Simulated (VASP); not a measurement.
A run of VASP 6.6.1:

The input INCAR:

```
  PREC = Accurate
  ENCUT = 600
  EDIFF = 1E-6
  ISMEAR = 0
  SIGMA = 0.05
  LREAL = F
  LASPH = T
  NELM = 200
  ALGO = Normal
  ISIF = 2
  LWAVE = F
  LCHARG = F
  ISPIN = 2
  MAGMOM = 1.06 -0.1
  LORBIT = 11
  LMAXMIX = 4
  LDAU = T
  LDAUTYPE = 1
  LDAUL = 2 -1
  LDAUU = 7 0
  LDAUJ = 0.7 0
  LDAUPRINT = 1
  GGA = PE
  NBANDS = 18
  GGA_COMPAT = F
```

Contents of KPOINTS:

```
regular mesh
0
Gamma
  8 8 7
```

Contents of POSCAR:

```
CoO
1.0
    2.8562992300      0.0000000000      0.0000000000
   -1.4281496100      2.4736276900      0.0000000000
    0.0000000000      0.0000000000      2.7876065300
Co O
1 1
Direct
    0.0000000000      0.0000000000      0.0000000000
    0.6666666667      0.3333333333      0.5000000000
```

Potentials or basis: VASP PAW PBE potentials, release 64 (Co, O).

Run with:

```sh
$ cat potpaw_PBE.64/Co/POTCAR potpaw_PBE.64/O/POTCAR > POTCAR
$ mpirun -np 1 vasp_std > vasp.out
```

Hardware: 1 thread of Intel Xeon 8481C, on a shared host.

How long does it take, and how much memory?

It took 18 s on 1 thread of Intel Xeon 8481C, on a shared host, peak memory 0.16 GiB. Counts: scf iterations 15, k points 40.
